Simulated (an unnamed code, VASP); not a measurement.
# H2CO in VASP and in the unnamed code

```
C O H
1.0
    14.00000    0.00000    0.00000
     0.00000   14.50000    0.00000
     0.00000    0.00000   15.00000
C O H
1 1 2
Direct
  0.48437 0.49280 0.50001
  0.56930 0.47822 0.49905
  0.43090 0.43561 0.50121
  0.45457 0.56428 0.49974
```

Alike in both runs: functional PBE; dispersion D3(BJ); k mesh 1 × 1 × 1; occupations gaussian, width 0.005 eV; no spin polarisation.

The unnamed code relaxed the structure, and its values are those at the end. VASP's run is a single point on that final structure, the one shown.

|  | VASP | unnamed code |
| --- | --- | --- |
| version | VASP 6.6.1 | unnamed code |
| potentials or method | VASP PAW PBE potentials, release 64 (C_h, O_h, H_h) | scalar-relativistic, plane waves, PAW |
| plane-wave cutoff (eV) | 1000 | 420 |
| valence electrons in the cell | 12 | 12 |

```tsv
	VASP	unnamed code	unnamed code less VASP
gap on the k mesh at the Fermi level (eV)	3.57	3.56	-0.007
rms of the force components (eV/Å)	0.008	0.000	-0.0082
```

Cost of the runs:

- unnamed code: 18 s of wall time on 4 threads of an Intel Xeon Platinum 8375C (Ice Lake), started by `dft run input.yaml --threads 4 --pin off --max-ram 11264MiB --backend cpu --events-out ev --progress --plain --runs-dir out`.

Each run was timed once on a shared host, so it is rough. The unnamed code's time covers its whole relaxation, of 7 steps. The unnamed code was a development build. These times show the scale of the cost.
